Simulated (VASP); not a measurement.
# CoSn (P6/mmm) in VASP: single point with r2SCAN

Aim: the single point of CoSn with r2SCAN.

Everything below comes from runs of VASP 6.6.1. Logs are shortened: lines on timing, memory, paths and dates and some standing lists are left out, and cuts for length are marked.

**1. The cell of the first run**

The structure is hexagonal, space group P6/mmm (No. 191). The conventional cell has a = 5.243 Å, b = 5.243 Å, c = 4.184 Å, α = 90.00°, β = 90.00°, γ = 120.00°. Within 3.4 Å of Co (site symmetry mmm) lie 6 Sn at 2.58 to 2.62 Å and 4 Co at 2.62 Å. Sn (site symmetry -6m2) has 6 Co at 2.58 Å and 3 Sn at 3.03 Å within 3.4 Å. Sn (site symmetry 6/mmm) has 6 Co at 2.62 Å within 3.5 Å.

**2. Single point, r2SCAN**

File POSCAR:

```
CoSn
1.0
    5.2430779972      0.0000000000      0.0000000000
   -2.6215389986      4.5406387396      0.0000000000
    0.0000000000      0.0000000000      4.1841187397
Co Sn
3 3
Direct
    0.0000000000      0.5000000000      0.0000000000
    0.5000000000      0.5000000000      0.0000000000
    0.5000000000      0.0000000000      0.0000000000
    0.6666666667      0.3333333333      0.5000000000
    0.3333333333      0.6666666667      0.5000000000
    0.0000000000      0.0000000000      0.0000000000
```

File INCAR.step1:

```
PREC = Accurate ; ENCUT = 520
ISMEAR = 0 ; SIGMA = 0.1
LREAL = False ; LASPH = True
NELM = 100 ; NBANDS = 44
GGA = PE ; ALGO = Normal
EDIFF = 1E-4 ; LWAVE = True
LCHARG = False
```

File INCAR.step2:

```
PREC = Accurate ; ENCUT = 520
EDIFF = 1E-7 ; ISMEAR = 0
SIGMA = 0.1 ; LREAL = False
LASPH = True ; NELM = 100
ALGO = Normal ; ISIF = 2
LWAVE = False ; LCHARG = False
METAGGA = R2SCAN ; LMIXTAU = True
NBANDS = 44 ; ISTART = 1
```

File KPOINTS:

```
regular mesh
0
Gamma
  12 12 8
```

Potentials or basis: VASP PAW PBE potentials, release 64 (Co, Sn_d).

Started as:

```sh
$ cat potpaw_PBE.64/Co/POTCAR potpaw_PBE.64/Sn_d/POTCAR > POTCAR
$ cp INCAR.step1 INCAR
$ mpirun -np 1 vasp_std > vasp.out
$ cp INCAR.step2 INCAR
$ mpirun -np 1 vasp_std > vasp.out
```

OUTCAR:

```text
PREC = Accurate
   ENCUT = 520
   EDIFF = 1E-7
   ISMEAR = 0
   LREAL = False
   LASPH = True
   NELM = 100
   ISIF = 2
   METAGGA = R2SCAN
   ISTART = 1

 ion  position               nearest neighbor table
   1  0.000  0.500  0.000-   4 2.58   5 2.58   4 2.58   5 2.58   2 2.62   2 2.62   6 2.62   6 2.62
                             3 2.62   3 2.62
   2  0.500  0.500  0.000-   4 2.58   5 2.58   4 2.58   5 2.58   1 2.62   1 2.62   6 2.62   3 2.62
                             3 2.62   6 2.62
   3  0.500  0.000  0.000-   4 2.58   5 2.58   4 2.58   5 2.58   6 2.62   6 2.62   1 2.62   2 2.62
                             2 2.62   1 2.62
   4  0.667  0.333  0.500-   1 2.58   1 2.58   3 2.58   3 2.58   2 2.58   2 2.58   5 3.03   5 3.03
                             5 3.03   6 3.68   6 3.68   6 3.68   6 3.68   6 3.68   6 3.68
   5  0.333  0.667  0.500-   1 2.58   1 2.58   3 2.58   3 2.58   2 2.58   2 2.58   4 3.03   4 3.03
                             4 3.03   6 3.68   6 3.68   6 3.68   6 3.68   6 3.68   6 3.68
   6  0.000  0.000  0.000-   3 2.62   3 2.62   1 2.62   1 2.62   2 2.62   2 2.62   5 3.68   4 3.68
                             5 3.68   4 3.68   4 3.68   5 3.68   5 3.68   4 3.68   5 3.68   5 3.68

  LATTYP: Found a hexagonal cell.
 ALAT       =     5.2430779972
 C/A-ratio  =     0.7980271783

  Lattice vectors:

 A1 = (   5.2430779972,   0.0000000000,   0.0000000000)
 A2 = (  -2.6215389986,   4.5406387396,   0.0000000000)
 A3 = (   0.0000000000,   0.0000000000,   4.1841187397)

Analysis of symmetry for initial positions (statically):
=====================================================================
 Subroutine PRICEL returns:
 Original cell was already a primitive cell.

 Routine SETGRP: Setting up the symmetry group for a
 hexagonal supercell.

 Subroutine GETGRP returns: Found 24 space group operations
 (whereof 24 operations were pure point group operations)
 out of a pool of 24 trial point group operations.

The static configuration has the point symmetry D_6h.

Analysis of symmetry for dynamics (positions and initial velocities):
=====================================================================
 Subroutine PRICEL returns:
 Original cell was already a primitive cell.

 Routine SETGRP: Setting up the symmetry group for a
 hexagonal supercell.

 Subroutine GETGRP returns: Found 24 space group operations
 (whereof 24 operations were pure point group operations)
 out of a pool of 24 trial point group operations.

The dynamic configuration has the point symmetry D_6h.

 Subroutine INISYM returns: Found 24 space group operations
 (whereof 24 operations are pure point group operations),
 and found     1 'primitive' translations

----------------------------------------------------------------------------------------

                                     Primitive cell

  volume of cell :      99.6110

  direct lattice vectors                    reciprocal lattice vectors
     5.243077997  0.000000000  0.000000000     0.190727660  0.110116666  0.000000000
    -2.621538999  4.540638740  0.000000000     0.000000000  0.220233332  0.000000000
     0.000000000  0.000000000  4.184118740     0.000000000  0.000000000  0.238998953

  length of vectors
     5.243077997  5.243077997  4.184118740     0.220233332  0.220233332  0.238998953

  position of ions in fractional coordinates (direct lattice)
     1.000000000  0.500000000  0.000000000
     0.500000000  0.500000000  0.000000000
     0.500000000  0.000000000  0.000000000
     0.666666667  0.333333333  0.500000000
     0.333333333  0.666666667  0.500000000
     0.000000000  0.000000000  0.000000000

  ion indices of the primitive-cell ions
   primitive index   ion index
                 1           1
                 2           2
                 3           3
                 4           4
                 5           5
                 6           6

----------------------------------------------------------------------------------------

 KPOINTS: regular mesh

Automatic generation of k-mesh.
 Grid dimensions read from file:
 generate k-points for:   12   12    8

 Generating k-lattice:

  Cartesian coordinates                     Fractional coordinates (reciprocal lattice)
     0.015893972  0.009176389  0.000000000     0.083333333  0.000000000  0.000000000
     0.000000000  0.018352778  0.000000000     0.000000000  0.083333333  0.000000000
     0.000000000  0.000000000  0.029874869     0.000000000  0.000000000  0.125000000

  Length of vectors
     0.018352778  0.018352778  0.029874869

  Shift w.r.t. Gamma in fractional coordinates (k-lattice)
     0.000000000  0.000000000  0.000000000

 Subroutine IBZKPT returns following result:
 ===========================================

 Found     95 irreducible k-points:

 Following reciprocal coordinates:
            Coordinates               Weight
  0.000000  0.000000  0.000000      1.000000
  0.083333 -0.000000  0.000000      6.000000
  0.166667  0.000000  0.000000      6.000000
  0.250000 -0.000000  0.000000      6.000000
  0.333333  0.000000  0.000000      6.000000
  0.416667  0.000000  0.000000      6.000000
[... 16 lines left out ...]
  0.250000 -0.000000  0.125000     12.000000
  0.333333  0.000000  0.125000     12.000000
 [... further k-points ...]
   k-points           NKPTS =     95   k-points in BZ     NKDIM =     95   number of bands    NBANDS=     44
   number of dos      NEDOS =    301   number of ions     NIONS =      6
   total plane-waves  NPLWV =  51200
   dimension x,y,z NGX =    40 NGY =   40 NGZ =   32
   dimension x,y,z NGXF=    80 NGYF=   80 NGZF=   64
   ions per type =               3   3
   NGX,Y,Z   is equivalent  to a cutoff of  12.68, 12.68, 12.71 a.u.
   NGXF,Y,Z  is equivalent  to a cutoff of  25.37, 25.37, 25.43 a.u.
 SYSTEM =  unknown system
   PREC   = accura    normal or accurate (medium, high low for compatibility)
   ISTART =      1    job   : 0-new  1-cont  2-samecut
   ICHARG =      0    charge: 1-file 2-atom 10-const
   ISPIN  =      1    spin polarized calculation?
   LNONCOLLINEAR =      F non collinear calculations
   LSORBIT =      F    spin-orbit coupling
   LASPH  =      T    aspherical Exc in radial PAW
   ENCUT  =  520.0 eV  38.22 Ry    6.18 a.u.   9.75  9.75  7.78*2*pi/ulx,y,z
   NELM   =    100;   NELMIN=  2; NELMDL=  0     # of ELM steps
   EDIFF  = 0.1E-06   stopping-criterion for ELM
   LREAL  =      F    real-space projection
   EDIFFG = 0.1E-05   stopping-criterion for IOM
   NSW    =      0    number of steps for IOM
   IBRION =     -1    ionic relax: 0-MD 1-quasi-New 2-CG
   NFREE  =      0    steps in history (QN), initial steepest desc. (CG)
   ISIF   =      2    stress and relaxation
   ISYM   =      2    0-nonsym 1-usesym 2-fastsym
   POTIM  = 0.5000    time-step for ionic-motion
   TEBEG  =    0.0;   TEEND  =   0.0 temperature during run
   PSTRESS=    0.0 pullay stress
   NELECT =      69.0000    total number of electrons
   NUPDOWN=      -1.0000    fix difference up-down
   EMIN   =  10.00;   EMAX   =-10.00  energy-range for DOS
   EFERMI =   0.00;   METHOD = LEGACY
   ISMEAR =     0;   SIGMA  =   0.10  broadening in eV -4-tet -1-fermi 0-gaus
   EFERMI_NEDOS =   21; number of points for ismear=-14 and -15
   IALGO  =     38    algorithm
   IMIX   =      4    mixing-type and parameters
     AMIX     =   0.40;   BMIX     =  1.00
     AMIX_MAG =   1.60;   BMIX_MAG =  1.00
  volume/ion in A,a.u.               =      16.60       112.03
  Fermi-wavevector in a.u.,A,eV,Ry     =   1.448512  2.737291 28.547568  2.098187
  Thomas-Fermi vector in A             =   2.566344
   LORBIT       =      0    0 simple, 1 ext, 2 COOP (PROOUT), +10 PAW based schemes
   METAGGA = R2SCAN    functional components
   LHFCALC =     F    Hartree Fock is set to
   AEXX    =    0.0000 exact exchange contribution
   IVDW    =     0    specifies the selected vdW correction
   LEPSILON=     F    determine dielectric tensor
   LRPA    =     F    only Hartree local field effects (RPA)
 non-spin polarized calculation
 Gauss-broadening in eV      SIGMA  =   0.10
  energy-cutoff  :      520.00
  volume of cell :       99.61
 maximum number of plane-waves:      2699
 NGX is ok and might be reduce to    40
   NGX = 19   NGY = 19   NGZ = 15

 number of electron      69.0000005 magnetization

 Free energy of the ion-electron system (eV)
  ---------------------------------------------------
  ext. energy  EPLUGINS =         0.00000000
  ---------------------------------------------------
  free energy    TOTEN  =      -113.67127443 eV

  energy without entropy =     -113.66269247  energy(sigma->0) =     -113.66698345

 E-fermi :  10.0703     XC(G=0): -12.9054

 val. band max:       10.0514539223   @ k =   0.3333   0.0000   0.1250
 cond. band min:      10.0751710031   @ k =   0.2500  -0.0000   0.0000
 fundamental gap:      0.0237170808
 Fermi energy:        10.0703098129

 k-point     1 :       0.0000    0.0000    0.0000
  band No.  band energies     occupation
      1     -12.1550      2.00000
      2     -12.0273      2.00000
      3     -12.0273      2.00000
      4     -11.9664      2.00000
      5     -11.9664      2.00000
      6     -11.8780      2.00000
[... 36 lines left out ...]
     43      16.6096      0.00000
     44      17.0230      0.00000

 k-point     2 :       0.0833   -0.0000    0.0000
  band No.  band energies     occupation
      1     -12.1544      2.00000
      2     -12.0279      2.00000
      3     -12.0273      2.00000
      4     -11.9732      2.00000
      5     -11.9702      2.00000
      6     -11.8840      2.00000
[... 36 lines left out ...]
     43      16.2356      0.00000
     44      16.4687      0.00000

 k-point     3 :       0.1667    0.0000    0.0000
  band No.  band energies     occupation
      1     -12.1527      2.00000
      2     -12.0296      2.00000
      3     -12.0269      2.00000
      4     -11.9893      2.00000
      5     -11.9810      2.00000
      6     -11.8924      2.00000
[... 976 lines left out ...]
     43      15.2674      0.00000
     44      17.1246      0.00000

 k-point    24 :       0.3333    0.0000    0.1250
  band No.  band energies     occupation
      1     -12.1458      2.00000
      2     -12.0417      2.00000
      3     -12.0282      2.00000
      4     -12.0134      2.00000
      5     -12.0045      2.00000
      6     -11.8948      2.00000
[... 36 lines left out ...]
     43      15.2905      0.00000
     44      17.0552      0.00000

 [... further k-points ...]

------------------------ aborting loop because EDIFF is reached ----------------------------------------

  FORCE on cell =-STRESS in cart. coord.  units (eV):
  Direction    XX          YY          ZZ          XY          YZ          ZX
  --------------------------------------------------------------------------------------
  -------------------------------------------------------------------------------------
  Total        0.1761829      0.1761829      0.1263033      0.0000000      0.0000000     -0.0000000
  in kB        2.8337866      2.8337866      2.0315052      0.0000000      0.0000000     -0.0000000
  external PRESSURE =       2.5663595 kB  Pullay stress =       0.0000000 kB

 VOLUME and BASIS-vectors are now :
 -----------------------------------------------------------------------------
  energy-cutoff  :      520.00
  volume of cell :       99.61
      direct lattice vectors                 reciprocal lattice vectors
     5.243077997  0.000000000  0.000000000     0.190727660  0.110116666  0.000000000
    -2.621538999  4.540638740  0.000000000     0.000000000  0.220233332  0.000000000
     0.000000000  0.000000000  4.184118740     0.000000000  0.000000000  0.238998953

 POSITION                                       TOTAL-FORCE (eV/Angst)
 -----------------------------------------------------------------------------------
     -1.31077      2.27032      0.00000        -0.000000      0.000000      0.000000
      1.31077      2.27032      0.00000         0.000000      0.000000      0.000000
      2.62154      0.00000      0.00000        -0.000000      0.000000      0.000000
      2.62154      1.51355      2.09206         0.000000     -0.000000      0.000000
     -0.00000      3.02709      2.09206        -0.000000      0.000000      0.000000
      0.00000      0.00000      0.00000        -0.000000      0.000000      0.000000
 -----------------------------------------------------------------------------------
    total drift:                               -0.000000      0.000000     -0.000000

  FREE ENERGIE OF THE ION-ELECTRON SYSTEM (eV)
  ---------------------------------------------------
  free  energy   TOTEN  =      -113.6712744328 eV

  energy  without entropy=     -113.6626924691  energy(sigma->0) =     -113.66698345
```

It took 12 min on 1 thread of Intel Xeon 6975P-C (Granite Rapids), shared host; peak memory 0.46 GiB.

What came out:

| Property | Result |
| --- | --- |
| Free energy | -113.6713 eV |
| Pressure | 0.3 GPa |
| Band gap on the k mesh | zero (an odd number of electrons rules out a gap without spin polarisation) |

Stress tensor (GPa, compression positive):
```
0.28 0.00 0.00
0.00 0.28 0.00
0.00 0.00 0.20
```

Caveat: the PAW data sets were made with another functional, which shifts forces and pressure a little; spin-orbit coupling is left out, which moves the levels of the heavy elements; the run has no spin polarisation.

The gap in the log of VASP goes by the Fermi energy; the results here count the filled bands.